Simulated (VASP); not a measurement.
# H4C17 in VASP: a series of runs

H4C17 is run at these levels: LDA; tasks: single point.

Everything below comes from runs of VASP 6.6.1. Logs are shortened: lines on timing, memory, paths and dates and some standing lists are left out, and cuts for length are marked.

## Step 1: The cell of the first run

The cell holds a slab with vacuum, 21 atoms: a = 5.049 Å, b = 5.049 Å, c = 16.676 Å, α = 90.00°, β = 90.00°, γ = 60.00°.

## Step 2: Single point, LDA, collinear spin

Contents of INCAR:

```
SYSTEM = H4C17
ALGO = Normal
EDIFF = 1E-7
ENCUT = 520
ISIF = 2
ISMEAR = -1
ISPIN = 2
LASPH = .TRUE.
LCHARG = .FALSE.
LORBIT = 11
LREAL = Auto
LWAVE = .FALSE.
MAGMOM = 0 0 0 0 0 0 0 0 0 0 0 0 0 0 0 0 0 0 0 0 1
NBANDS = 56
NELM = 150
PREC = Accurate
SIGMA = 0.05
```

Contents of KPOINTS:

```
k-points
0
G
  2 2 1
  0 0 0
```

Contents of POSCAR:

```
H4C17
1.0
    5.0487420000      0.0000000000      0.0000000000
    2.5243710000      4.3723390000      0.0000000000
    0.0000000000      0.0000000000     16.6764260000
H C
4 17
Direct
    0.1666667000      0.1666667000      0.0599649000
    0.6666667000      0.1666667000      0.0599649000
    0.1666667000      0.6666667000      0.0599649000
    0.6666667000      0.6666667000      0.0599649000
    0.1666667000      0.1666667000      0.1259263000
    0.6666667000      0.1666667000      0.1259263000
    0.1666667000      0.6666667000      0.1259263000
    0.6666667000      0.6666667000      0.1259263000
   -0.1666667000      0.3333333000      0.1568253000
    0.3333333000      0.3333333000      0.1568253000
   -0.1666667000      0.8333333000      0.1568253000
    0.3333333000      0.8333333000      0.1568253000
   -0.1643353665      0.3356672233      0.2569342578
    0.3286529794      0.3356752329      0.2569538564
   -0.1643266920      0.8286540014      0.2569499664
    0.3333326149      0.8333387639      0.2404022060
    0.0188069297     -0.0093882925      0.2805220711
    0.4906011536     -0.0093986562      0.2805283087
    0.0000062525      0.5000073706      0.2755367677
    0.4906136043      0.5188033482      0.2805229096
    0.3334014107      0.8333621203      0.3382640573
```

Potentials or basis: VASP PAW LDA potentials, release 64 (H, C).

Run with:

```
cat potpaw_LDA.64/H/POTCAR potpaw_LDA.64/C/POTCAR > POTCAR
mpirun -np 1 vasp_std > vasp.out
```

OUTCAR:

```text
SYSTEM = H4C17
   EDIFF = 1E-7
   ENCUT = 520
   ISIF = 2
   ISMEAR = -1
   ISPIN = 2
   LASPH = .TRUE.
   LORBIT = 11
   LREAL = Auto
   NELM = 150
   PREC = Accurate

 ion  position               nearest neighbor table
   1  0.167  0.167  0.060-   5 1.10
   2  0.667  0.167  0.060-   6 1.10
   3  0.167  0.667  0.060-   7 1.10
   4  0.667  0.667  0.060-   8 1.10
   5  0.167  0.167  0.126-   1 1.10  10 1.55   9 1.55  12 1.55
   6  0.667  0.167  0.126-   2 1.10   9 1.55  10 1.55  11 1.55
   7  0.167  0.667  0.126-   3 1.10  12 1.55  11 1.55  10 1.55
   8  0.667  0.667  0.126-   4 1.10  11 1.55  12 1.55   9 1.55
   9  0.833  0.333  0.157-   6 1.55   5 1.55   8 1.55  13 1.67
  10  0.333  0.333  0.157-   5 1.55   6 1.55   7 1.55  14 1.67
  11  0.833  0.833  0.157-   8 1.55   7 1.55   6 1.55  15 1.67
  12  0.333  0.833  0.157-  16 1.39   7 1.55   8 1.55   5 1.55
  13  0.836  0.336  0.257-  19 1.47  20 1.56  17 1.56   9 1.67
  14  0.329  0.336  0.257-  19 1.47  18 1.56  20 1.56  10 1.67
  15  0.836  0.829  0.257-  19 1.47  18 1.56  17 1.56  11 1.67
  16  0.333  0.833  0.240-  12 1.39  17 1.53  20 1.53  18 1.53  21 1.63
  17  0.019  0.991  0.281-  16 1.53  13 1.56  15 1.56  21 1.68
  18  0.491  0.991  0.281-  16 1.53  14 1.56  15 1.56  21 1.68
  19  0.000  0.500  0.276-  14 1.47  15 1.47  13 1.47
  20  0.491  0.519  0.281-  16 1.53  13 1.56  14 1.56  21 1.68
  21  0.333  0.833  0.338-  16 1.63  18 1.68  20 1.68  17 1.68

  LATTYP: Found a hexagonal cell.
 ALAT       =     5.0487421480
 C/A-ratio  =     3.3030853055

  Lattice vectors:

 A1 = (  -2.5243710000,  -4.3723390000,   0.0000000000)
 A2 = (   5.0487420000,   0.0000000000,   0.0000000000)
 A3 = (   0.0000000000,   0.0000000000,  16.6764260000)

Analysis of symmetry for initial positions (statically):
=====================================================================
 Subroutine PRICEL returns:
 Original cell was already a primitive cell.

 Routine SETGRP: Setting up the symmetry group for a
 hexagonal supercell.

 Subroutine GETGRP returns: Found  1 space group operations
 (whereof  1 operations were pure point group operations)
 out of a pool of 24 trial point group operations.

The static configuration has the point symmetry C_1 .

Analysis of symmetry for dynamics (positions and initial velocities):
=====================================================================
 Subroutine PRICEL returns:
 Original cell was already a primitive cell.

 Routine SETGRP: Setting up the symmetry group for a
 hexagonal supercell.

 Subroutine GETGRP returns: Found  1 space group operations
 (whereof  1 operations were pure point group operations)
 out of a pool of 24 trial point group operations.

The dynamic configuration has the point symmetry C_1 .

Analysis of structural, dynamic, and magnetic symmetry:
=====================================================================
 Subroutine PRICEL returns:
 Original cell was already a primitive cell.

 Routine SETGRP: Setting up the symmetry group for a
 hexagonal supercell.

 Subroutine GETGRP returns: Found  1 space group operations
 (whereof  1 operations were pure point group operations)
 out of a pool of 24 trial point group operations.

The overall configuration has the point symmetry C_1 .

 Subroutine INISYM returns: Found  1 space group operations
 (whereof  1 operations are pure point group operations),
 and found     1 'primitive' translations

----------------------------------------------------------------------------------------

                                     Primitive cell

  volume of cell :     368.1290

  direct lattice vectors                    reciprocal lattice vectors
     5.048742000  0.000000000  0.000000000     0.198069143 -0.114355268  0.000000000
     2.524371000  4.372339000  0.000000000     0.000000000  0.228710537  0.000000000
     0.000000000  0.000000000 16.676426000     0.000000000  0.000000000  0.059964887

  length of vectors
     5.048742000  5.048742148 16.676426000     0.228710544  0.228710537  0.059964887

  position of ions in fractional coordinates (direct lattice)
     0.166666700  0.166666700  0.059964900
     0.666666700  0.166666700  0.059964900
     0.166666700  0.666666700  0.059964900
     0.666666700  0.666666700  0.059964900
     0.166666700  0.166666700  0.125926300
     0.666666700  0.166666700  0.125926300
[... 13 lines left out ...]
     0.490613604  0.518803348  0.280522910
     0.333401411  0.833362120  0.338264057

  ion indices of the primitive-cell ions
   primitive index   ion index
                 1           1
                 2           2
                 3           3
                 4           4
                 5           5
                 6           6
[... 13 lines left out ...]
                20          20
                21          21

----------------------------------------------------------------------------------------

 KPOINTS: k-points

Automatic generation of k-mesh.
 Grid dimensions read from file:
 generate k-points for:    2    2    1

 Generating k-lattice:

  Cartesian coordinates                     Fractional coordinates (reciprocal lattice)
     0.099034571 -0.057177634  0.000000000     0.500000000  0.000000000  0.000000000
     0.000000000  0.114355268  0.000000000     0.000000000  0.500000000  0.000000000
     0.000000000  0.000000000  0.059964887     0.000000000  0.000000000  1.000000000

  Length of vectors
     0.114355272  0.114355268  0.059964887

  Shift w.r.t. Gamma in fractional coordinates (k-lattice)
     0.000000000  0.000000000  0.000000000

 Subroutine IBZKPT returns following result:
 ===========================================

 Found      4 irreducible k-points:

 Following reciprocal coordinates:
            Coordinates               Weight
  0.000000  0.000000  0.000000      1.000000
  0.500000  0.000000  0.000000      1.000000
  0.500000  0.500000  0.000000      1.000000
  0.000000  0.500000  0.000000      1.000000
   k-points           NKPTS =      4   k-points in BZ     NKDIM =      4   number of bands    NBANDS=     56
   number of dos      NEDOS =    301   number of ions     NIONS =     21
   total plane-waves  NPLWV = 201600
   dimension x,y,z NGX =    40 NGY =   40 NGZ =  126
   dimension x,y,z NGXF=    80 NGYF=   80 NGZF=  252
   ions per type =               4  17
   NGX,Y,Z   is equivalent  to a cutoff of  13.17, 13.17, 12.56 a.u.
   NGXF,Y,Z  is equivalent  to a cutoff of  26.34, 26.34, 25.12 a.u.
 SYSTEM =  H4C17
   PREC   = accura    normal or accurate (medium, high low for compatibility)
   ISTART =      0    job   : 0-new  1-cont  2-samecut
   ICHARG =      2    charge: 1-file 2-atom 10-const
   ISPIN  =      2    spin polarized calculation?
   LNONCOLLINEAR =      F non collinear calculations
   LSORBIT =      F    spin-orbit coupling
   LASPH  =      T    aspherical Exc in radial PAW
   ENCUT  =  520.0 eV  38.22 Ry    6.18 a.u.   9.39  9.39 31.01*2*pi/ulx,y,z
   NELM   =    150;   NELMIN=  2; NELMDL= -5     # of ELM steps
   EDIFF  = 0.1E-06   stopping-criterion for ELM
   LREAL  =      T    real-space projection
   EDIFFG = 0.1E-05   stopping-criterion for IOM
   NSW    =      0    number of steps for IOM
   IBRION =     -1    ionic relax: 0-MD 1-quasi-New 2-CG
   NFREE  =      0    steps in history (QN), initial steepest desc. (CG)
   ISIF   =      2    stress and relaxation
   ISYM   =      2    0-nonsym 1-usesym 2-fastsym
   POTIM  = 0.5000    time-step for ionic-motion
   TEBEG  =    0.0;   TEEND  =   0.0 temperature during run
   PSTRESS=    0.0 pullay stress
   NELECT =      72.0000    total number of electrons
   NUPDOWN=      -1.0000    fix difference up-down
   EMIN   =  10.00;   EMAX   =-10.00  energy-range for DOS
   EFERMI =   0.00;   METHOD = LEGACY
   ISMEAR =    -1;   SIGMA  =   0.05  broadening in eV -4-tet -1-fermi 0-gaus
   EFERMI_NEDOS =   21; number of points for ismear=-14 and -15
   IALGO  =     38    algorithm
   IMIX   =      4    mixing-type and parameters
     AMIX     =   0.40;   BMIX     =  1.00
     AMIX_MAG =   1.60;   BMIX_MAG =  1.00
  volume/ion in A,a.u.               =      17.53       118.30
  Fermi-wavevector in a.u.,A,eV,Ry     =   0.950282  1.795772 12.286540  0.903035
  Thomas-Fermi vector in A             =   2.078644
   LORBIT       =     11    0 simple, 1 ext, 2 COOP (PROOUT), +10 PAW based schemes
   GGA     = CA    functional components
   LHFCALC =     F    Hartree Fock is set to
   AEXX    =    0.0000 exact exchange contribution
   IVDW    =     0    specifies the selected vdW correction
   LEPSILON=     F    determine dielectric tensor
   LRPA    =     F    only Hartree local field effects (RPA)
 spin polarized calculation
  energy-cutoff  :      520.00
  volume of cell :      368.13
 maximum number of plane-waves:      9915
 NGX is ok and might be reduce to    40

 number of electron      72.0000003 magnetization       0.3578254

 Free energy of the ion-electron system (eV)
  ---------------------------------------------------
  ext. energy  EPLUGINS =         0.00000000
  ---------------------------------------------------
  free energy    TOTEN  =      -176.30101726 eV

  energy without entropy =     -176.25489353  energy(sigma->0) =     -176.27795539

 E-fermi :   0.1650     XC(G=0):  -5.0760

 val. band max:        0.1383161292   @ k =   0.0000   0.0000   0.0000
 cond. band min:       0.2668879402   @ k =   0.0000   0.0000   0.0000
 fundamental gap:      0.1285718110
 Fermi energy:         0.1649933639

 spin component 1

 k-point     1 :       0.0000    0.0000    0.0000
  band No.  band energies     occupation
      1     -21.7298      1.00000
      2     -19.4302      1.00000
      3     -16.9836      1.00000
      4     -15.4913      1.00000
      5     -15.4908      1.00000
      6     -15.2697      1.00000
[... 40 lines left out ...]
     47       5.4768      0.00000
     48       5.4798      0.00000
[... 151 lines left out ...]
     47       5.8372      0.00000
     48       5.9869      0.00000
 Fermi energy:         0.1649933639

 spin component 2

 k-point     1 :       0.0000    0.0000    0.0000
  band No.  band energies     occupation
      1     -21.7081      1.00000
      2     -19.4138      1.00000
      3     -16.9549      1.00000
      4     -15.4783      1.00000
      5     -15.4778      1.00000
      6     -15.2485      1.00000
[... 40 lines left out ...]
     47       5.5260      0.00000
     48       5.5290      0.00000
[... 151 lines left out ...]
     47       5.8559      0.00000
     48       6.0120      0.00000
 [bands above 48 left out]

------------------------ aborting loop because EDIFF is reached ----------------------------------------

  FORCE on cell =-STRESS in cart. coord.  units (eV):
  Direction    XX          YY          ZZ          XY          YZ          ZX
  --------------------------------------------------------------------------------------
  -------------------------------------------------------------------------------------
  Total      -15.2178742    -15.2172796     -2.0703937     -0.0011581     -0.0032716     -0.0067982
  in kB      -66.2314994    -66.2289116     -9.0108037     -0.0050402     -0.0142387     -0.0295874
  external PRESSURE =     -47.1570716 kB  Pullay stress =       0.0000000 kB

 VOLUME and BASIS-vectors are now :
 -----------------------------------------------------------------------------
  energy-cutoff  :      520.00
  volume of cell :      368.13
      direct lattice vectors                 reciprocal lattice vectors
     5.048742000  0.000000000  0.000000000     0.198069143 -0.114355268  0.000000000
     2.524371000  4.372339000  0.000000000     0.000000000  0.228710537  0.000000000
     0.000000000  0.000000000 16.676426000     0.000000000  0.000000000  0.059964887

 POSITION                                       TOTAL-FORCE (eV/Angst)
 -----------------------------------------------------------------------------------
      1.26219      0.72872      1.00000        -0.000002     -0.000186     -0.306322
      3.78656      0.72872      1.00000        -0.000054      0.000029     -0.517172
      2.52437      2.91489      1.00000         0.000205      0.000163     -0.306336
      5.04874      2.91489      1.00000        -0.000212      0.000164     -0.306315
      1.26219      0.72872      2.10000         0.000137      0.309308      2.047442
      3.78656      0.72872      2.10000        -0.000276     -0.000057      2.068603
[... 13 lines left out ...]
      3.78663      2.26838      4.67812        -0.000685     -0.319629     -0.038481
      3.78697      3.64374      5.64104        -0.002091     -0.000520     -0.406218
 -----------------------------------------------------------------------------------
    total drift:                                0.001081     -0.000586     -0.038943

  FREE ENERGIE OF THE ION-ELECTRON SYSTEM (eV)
  ---------------------------------------------------
  free  energy   TOTEN  =      -176.3010172558 eV

  energy  without entropy=     -176.2548935260  energy(sigma->0) =     -176.27795539

 total charge

# of ion       s       p       d       tot
------------------------------------------
    1        0.629   0.045   0.000   0.674
    2        0.632   0.045   0.000   0.677
    3        0.629   0.045   0.000   0.674
    4        0.629   0.045   0.000   0.674
    5        0.824   1.766   0.000   2.590
    6        0.824   1.763   0.000   2.587
[... 13 lines left out ...]
   20        0.809   1.669   0.000   2.478
   21        0.890   1.347   0.000   2.237
--------------------------------------------------
tot         16.489  29.212   0.000  45.701

 magnetization (x)

# of ion       s       p       d       tot
------------------------------------------
    1        0.001   0.000   0.000   0.001
    2        0.002   0.000   0.000   0.002
    3        0.001   0.000   0.000   0.001
    4        0.001   0.000   0.000   0.001
    5       -0.000  -0.001   0.000  -0.001
    6        0.000   0.001   0.000   0.001
[... 13 lines left out ...]
   20        0.002   0.016   0.000   0.018
   21        0.009   0.050   0.000   0.059
--------------------------------------------------
tot          0.026   0.165   0.000   0.192
```

It took 6.3 min on 1 thread of Oxide Virtual Turin-like, shared host; peak memory 0.41 GiB.

Results:

| Item | Value |
| --- | --- |
| Free energy | -176.3010 eV |
| Largest force | 5.496 eV/Å |
| Net moment | 0.36 μB per cell |
| Site moments | H +0.00; C -0.00, +0.00, +0.01, +0.02, +0.05, +0.06 (each value once) μB |
| Valence electrons inside the program's atomic spheres | H 0.67, 0.68 (each value once); C 2.59, 2.50, 2.64, 2.72, 2.48, 2.60, 2.24 (each value once) |

Forces on the atoms (eV/Å):
```
H    0.000  0.000 -0.306
H    0.000  0.000 -0.517
H    0.000  0.000 -0.306
H    0.000  0.000 -0.306
C    0.000  0.309  2.047
C    0.000  0.000  2.069
C   -0.268 -0.155  2.048
C    0.268 -0.154  2.047
C   -0.307 -0.177 -0.603
C    0.307 -0.177 -0.602
C    0.000  0.355 -0.602
C    0.001  0.000 -5.496
C    0.236  0.136  0.225
C   -0.230  0.134  0.221
C    0.002 -0.266  0.221
C   -0.002 -0.002  0.379
C   -0.278  0.159 -0.039
C    0.278  0.160 -0.038
C   -0.004 -0.002  0.003
C   -0.001 -0.320 -0.038
C   -0.002 -0.001 -0.406
```

Levels at points of the mesh, in eV from the Fermi level:
Spin up:
```csv
k point,band 33,band 34,band 35,band 36,band 37,band 38,band 39,band 40
"(0.00, 0.00, 0.00)",-3.39,-2.02,-2.02,-0.49,-0.03,1.97,2.79,3.91
"(0.50, 0.00, 0.00)",-3.72,-3.40,-3.10,-0.20,0.15,2.81,2.93,3.60
"(0.50, 0.50, 0.00)",-3.72,-3.40,-3.10,-0.20,0.15,2.81,2.93,3.60
"(0.00, 0.50, 0.00)",-3.72,-3.40,-3.10,-0.20,0.15,2.81,2.93,3.60
```
Spin down:
| k point | band 32 | band 33 | band 34 | band 35 | band 36 | band 37 | band 38 | band 39 | band 40 | band 41 |
| --- | --- | --- | --- | --- | --- | --- | --- | --- | --- | --- |
| (0.00, 0.00, 0.00) | -3.37 | -3.37 | -2.01 | -2.01 | -0.34 | 0.10 | 2.03 | 2.83 | 3.93 | 3.97 |
| (0.50, 0.00, 0.00) | -4.37 | -3.70 | -3.37 | -3.05 | -0.05 | 0.30 | 2.85 | 2.97 | 3.64 | 4.56 |
| (0.50, 0.50, 0.00) | -4.37 | -3.71 | -3.37 | -3.05 | -0.05 | 0.30 | 2.85 | 2.97 | 3.64 | 4.56 |
| (0.00, 0.50, 0.00) | -4.37 | -3.70 | -3.37 | -3.05 | -0.05 | 0.30 | 2.85 | 2.97 | 3.64 | 4.56 |

Caveat: the k points lie up to 0.72 Å⁻¹ apart; there is no dipole correction, which matters where the two faces differ.

(Part 1 of 2 ends here.)
